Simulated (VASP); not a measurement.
Here is a VASP 6.6.1 calculation.

File INCAR:

```
ALGO = Normal
EDIFF = 1E-6
ENCUT = 500
GGA = PS
GGA_COMPAT = F
ISIF = 2
ISMEAR = -1
LASPH = T
LCHARG = F
LREAL = F
LWAVE = F
NBANDS = 12
NELM = 120
PREC = Accurate
SIGMA = 0.1
```

The input KPOINTS:

```
k-points
0
Gamma
  13 13 13
```

File POSCAR:

```
Sc
1.0
    2.7916097886      0.0000000000      0.0000000000
    0.0000000000      2.7916097886      0.0000000000
    0.0000000000      0.0000000000      2.7916097886
Sc
1
Direct
    0.0000000000      0.0000000000      0.0000000000
```

Potentials or basis: VASP PAW PBE potentials, release 64 (Sc_sv).

Command:

```sh
$ cat potpaw_PBE.64/Sc_sv/POTCAR > POTCAR
$ mpirun -np 1 vasp_std > vasp.out
```

Estimate the pressure.

6.0 GPa.

What does it give for the band gap on the k mesh?

Zero (an odd number of electrons rules out a gap without spin polarisation).

Caveat: the cell stands under pressure; the PAW data sets were made with another functional, which shifts forces and pressure a little.

The PBEsol single point behind this took 15 s of wall time on one MPI rank of Intel Xeon (Emerald Rapids). The host was shared with other jobs, which can slow a run.
